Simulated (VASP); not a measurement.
# HgTe (P3_121) in VASP: single point with PBEsol+D3(BJ)

Aim: the single point of HgTe with PBEsol+D3(BJ).

Program: VASP 6.6.1. These are calculated values, not measurements. Logs are shortened: lines on timing, memory, paths and dates and some standing lists are left out, and cuts for length are marked.

**1. The cell of the first run**

It takes space group P3_121 (No. 152, trigonal). The conventional cell has a = 4.388 Å, b = 4.388 Å, c = 10.029 Å, α = 90.00°, β = 90.00°, γ = 120.00°. Hg (site symmetry 2) has 6 Te at 2.73 to 3.44 Å within 3.6 Å. Te (site symmetry 2) has 6 Hg at 2.73 to 3.44 Å within 3.6 Å.

**2. Single point, PBEsol+D3(BJ)**

Input file INCAR:

```
PREC     = Accurate       # precision mode
ENCUT    = 520            # plane-wave cutoff, eV
EDIFF    = 1E-6           # SCF threshold, eV
ISMEAR   = 0              # smearing method
SIGMA    = 0.01           # smearing width, eV
LREAL    = F              # projectors in reciprocal space
LASPH    = T              # aspherical terms in the spheres
NELM     = 60             # most SCF steps
ALGO     = Normal         # electronic algorithm
ISIF     = 2              # what is computed and relaxed
LWAVE    = F              # write WAVECAR
LCHARG   = F              # write CHGCAR
GGA      = PS             # functional
IVDW     = 12             # dispersion correction
NBANDS   = 36             # bands
```

Input file KPOINTS:

```
regular mesh
0
Gamma
  12 12 4
```

Input file POSCAR:

```
HgTe
1.0
    4.3879074047      0.0000000000      0.0000000000
   -2.1939537024      3.8000392819      0.0000000000
    0.0000000000      0.0000000000     10.0288030270
Hg Te
3 3
Direct
    0.3516911073      0.3516911073      0.0000000000
    0.0000000000      0.6483088927      0.6666666667
    0.6483088927      0.0000000000      0.3333333333
    0.4381090653      0.4381090653      0.5000000000
    0.0000000000      0.5618909347      0.1666666667
    0.5618909347      0.0000000000      0.8333333333
```

Potentials or basis: VASP PAW PBE potentials, release 64 (Hg, Te).

Command:

```console
cat potpaw_PBE.64/Hg/POTCAR potpaw_PBE.64/Te/POTCAR > POTCAR
mpirun -np 1 vasp_std > vasp.out
```

OUTCAR:

```text
PREC = Accurate
   ENCUT = 520
   EDIFF = 1E-6
   ISMEAR = 0
   LREAL = F
   LASPH = T
   NELM = 60
   ISIF = 2
   GGA = PS
   IVDW = 12
 IVDW          = 12

 ion  position               nearest neighbor table
   1  0.352  0.352  0.000-   5 2.73   6 2.73   5 3.02   6 3.02   6 3.44   5 3.44
   2  0.000  0.648  0.667-   6 2.73   4 2.73   6 3.02   4 3.02   6 3.44   4 3.44
   3  0.648  0.000  0.333-   5 2.73   4 2.73   5 3.02   4 3.02   5 3.44   4 3.44
   4  0.438  0.438  0.500-   2 2.73   3 2.73   2 3.02   3 3.02   3 3.44   2 3.44
   5  0.000  0.562  0.167-   3 2.73   1 2.73   3 3.02   1 3.02   3 3.44   1 3.44
   6  0.562  0.000  0.833-   2 2.73   1 2.73   2 3.02   1 3.02   2 3.44   1 3.44

  LATTYP: Found a hexagonal cell.
 ALAT       =     4.3879074047
 C/A-ratio  =     2.2855548447

  Lattice vectors:

 A1 = (   4.3879074047,   0.0000000000,   0.0000000000)
 A2 = (  -2.1939537024,   3.8000392819,   0.0000000000)
 A3 = (   0.0000000000,   0.0000000000,  10.0288030270)

Analysis of symmetry for initial positions (statically):
=====================================================================
 Subroutine PRICEL returns:
 Original cell was already a primitive cell.

 Routine SETGRP: Setting up the symmetry group for a
 hexagonal supercell.

 Subroutine GETGRP returns: Found  6 space group operations
 (whereof  2 operations were pure point group operations)
 out of a pool of 24 trial point group operations.

The static configuration has the point symmetry C_2 .
 The point group associated with its full space group is D_3 .

Analysis of symmetry for dynamics (positions and initial velocities):
=====================================================================
 Subroutine PRICEL returns:
 Original cell was already a primitive cell.

 Routine SETGRP: Setting up the symmetry group for a
 hexagonal supercell.

 Subroutine GETGRP returns: Found  6 space group operations
 (whereof  2 operations were pure point group operations)
 out of a pool of 24 trial point group operations.

The dynamic configuration has the point symmetry C_2 .
 The point group associated with its full space group is D_3 .

 Subroutine INISYM returns: Found  6 space group operations
 (whereof  2 operations are pure point group operations),
 and found     1 'primitive' translations

----------------------------------------------------------------------------------------

                                     Primitive cell

[... 102 lines left out ...]
   IBRION =     -1    ionic relax: 0-MD 1-quasi-New 2-CG
   NFREE  =      0    steps in history (QN), initial steepest desc. (CG)
   ISIF   =      2    stress and relaxation
   ISYM   =      2    0-nonsym 1-usesym 2-fastsym
   POTIM  = 0.5000    time-step for ionic-motion
   TEBEG  =    0.0;   TEEND  =   0.0 temperature during run
   PSTRESS=    0.0 pullay stress
   NELECT =      54.0000    total number of electrons
   NUPDOWN=      -1.0000    fix difference up-down
   EMIN   =  10.00;   EMAX   =-10.00  energy-range for DOS
   EFERMI =   0.00;   METHOD = LEGACY
   ISMEAR =     0;   SIGMA  =   0.01  broadening in eV -4-tet -1-fermi 0-gaus
   EFERMI_NEDOS =   21; number of points for ismear=-14 and -15
   IALGO  =     38    algorithm
   IMIX   =      4    mixing-type and parameters
     AMIX     =   0.40;   BMIX     =  1.00
     AMIX_MAG =   1.60;   BMIX_MAG =  1.00
  volume/ion in A,a.u.               =      27.87       188.08
  Fermi-wavevector in a.u.,A,eV,Ry     =   1.123159  2.122463 17.163558  1.261486
  Thomas-Fermi vector in A             =   2.259823
   LORBIT       =      0    0 simple, 1 ext, 2 COOP (PROOUT), +10 PAW based schemes
   GGA     = PS    functional components
   LHFCALC =     F    Hartree Fock is set to
   AEXX    =    0.0000 exact exchange contribution
   IVDW    =    12    specifies the selected vdW correction
   LEPSILON=     F    determine dielectric tensor
   LRPA    =     F    only Hartree local field effects (RPA)
 non-spin polarized calculation
 Gauss-broadening in eV      SIGMA  =   0.01
  energy-cutoff  :      520.00
  volume of cell :      167.22
 maximum number of plane-waves:      4528
 NGX is ok and might be reduce to    36
   NGX = 17   NGY = 17   NGZ = 37

 number of electron      54.0000001 magnetization

 Free energy of the ion-electron system (eV)
  ---------------------------------------------------
  ext. energy  EPLUGINS =         0.00000000
  ---------------------------------------------------
  free energy    TOTEN  =       -12.78987731 eV

  energy without entropy =      -12.78987731  energy(sigma->0) =      -12.78987731

 E-fermi :   4.7171     XC(G=0): -10.0728

 val. band max:        4.6288030135   @ k =   0.0833  -0.0000   0.2500
 cond. band min:       4.8225371820   @ k =   0.5000   0.0000   0.0000
 fundamental gap:      0.1937341685
 Fermi energy:         4.7171378137

 k-point     1 :       0.0000    0.0000    0.0000
  band No.  band energies     occupation
      1      -7.9714      2.00000
      2      -6.9487      2.00000
      3      -6.9487      2.00000
      4      -2.9502      2.00000
      5      -2.9502      2.00000
      6      -2.7782      2.00000
[... 925 lines left out ...]
     35       9.8752      0.00000
     36      10.5178      0.00000

 [... further k-points ...]

------------------------ aborting loop because EDIFF is reached ----------------------------------------

 Edisp (eV)   -2.54214

 E8    (eV) :    -1.7249

  FORCE on cell =-STRESS in cart. coord.  units (eV):
  Direction    XX          YY          ZZ          XY          YZ          ZX
  --------------------------------------------------------------------------------------
  -------------------------------------------------------------------------------------
  Total       0.29936     0.29936     0.30740    -0.00000     0.00000     0.00000
  in kB       2.86823     2.86823     2.94527    -0.00000     0.00000     0.00000
  external pressure =        2.89 kB  Pullay stress =        0.00 kB

 VOLUME and BASIS-vectors are now :
 -----------------------------------------------------------------------------
  energy-cutoff  :      520.00
  volume of cell :      167.22
      direct lattice vectors                 reciprocal lattice vectors
     4.387907405  0.000000000  0.000000000     0.227899066  0.131577587  0.000000000
    -2.193953702  3.800039282  0.000000000     0.000000000  0.263155174  0.000000000
     0.000000000  0.000000000 10.028803027     0.000000000  0.000000000  0.099712797

 POSITION                                       TOTAL-FORCE (eV/Angst)
 -----------------------------------------------------------------------------------
      0.77159      1.33644      0.00000         0.002167      0.003754      0.000000
     -1.42236      2.46360      6.68587         0.002167     -0.003754      0.000000
      2.84472      0.00000      3.34293        -0.004334      0.000000     -0.000000
      0.96119      1.66483      5.01440        -0.018512     -0.032064      0.000000
     -1.23276      2.13521      1.67147        -0.018512      0.032064      0.000000
      2.46553      0.00000      8.35734         0.037025     -0.000000     -0.000000
 -----------------------------------------------------------------------------------
    total drift:                                0.000002      0.000003      0.000000

  FREE ENERGIE OF THE ION-ELECTRON SYSTEM (eV)
  ---------------------------------------------------
  free  energy   TOTEN  =       -15.3320142420 eV

  energy  without entropy=      -15.3320142420  energy(sigma->0) =      -15.33201424
```

OSZICAR:

```text
N       E                     dE             d eps       ncg     rms          rms(c)
DAV:   1     0.362443213882E+03    0.36244E+03   -0.24184E+04  4968   0.134E+03
DAV:   2     0.681972700680E+01   -0.35562E+03   -0.34342E+03  5312   0.312E+02
DAV:   3    -0.132645071190E+02   -0.20084E+02   -0.19851E+02  5892   0.723E+01
DAV:   4    -0.135376323726E+02   -0.27313E+00   -0.27273E+00  5784   0.739E+00
DAV:   5    -0.135420912620E+02   -0.44589E-02   -0.44588E-02  5628   0.972E-01    0.147E+01
DAV:   6    -0.128183284136E+02    0.72376E+00   -0.18976E+00  5488   0.125E+01    0.114E+01
DAV:   7    -0.128016709793E+02    0.16657E-01   -0.60725E-01  5400   0.361E+00    0.278E+00
DAV:   8    -0.127901798255E+02    0.11491E-01   -0.87375E-02  5300   0.240E+00    0.122E+00
DAV:   9    -0.127900613788E+02    0.11845E-03   -0.84329E-03  5440   0.678E-01    0.227E-01
DAV:  10    -0.127898793721E+02    0.18201E-03   -0.93869E-04  5524   0.278E-01    0.771E-02
DAV:  11    -0.127898808668E+02   -0.14947E-05   -0.15191E-04  5524   0.722E-02    0.587E-02
DAV:  12    -0.127898833113E+02   -0.24445E-05   -0.85413E-05  5348   0.729E-02    0.378E-02
DAV:  13    -0.127898773900E+02    0.59213E-05   -0.20906E-05  5280   0.419E-02    0.299E-02
DAV:  14    -0.127898773097E+02    0.80314E-07   -0.26553E-06  4120   0.729E-03
   1 F= -.15332014E+02 E0= -.15332014E+02  d E =-.760319E-38
```

Wall time 3.3 min (1 thread of Intel Xeon 6975P-C (Granite Rapids), shared host); peak memory 0.52 GiB.

Results:

* Free energy: -15.3320 eV
* Pressure: 0.3 GPa
* Largest force: 0.037 eV/Å
* Band gap on the k mesh: 0.19 eV (least direct gap 0.65 eV)
* Dispersion energy per atom: -0.424 eV

Forces on the atoms (eV/Å):
```
Hg   0.002  0.004  0.000
Hg   0.002 -0.004  0.000
Hg  -0.004  0.000  0.000
Te  -0.019 -0.032  0.000
Te  -0.019  0.032  0.000
Te   0.037  0.000  0.000
```

Caveat: the PAW data sets were made with another functional, which shifts forces and pressure a little; spin-orbit coupling is left out, which moves the levels of the heavy elements.
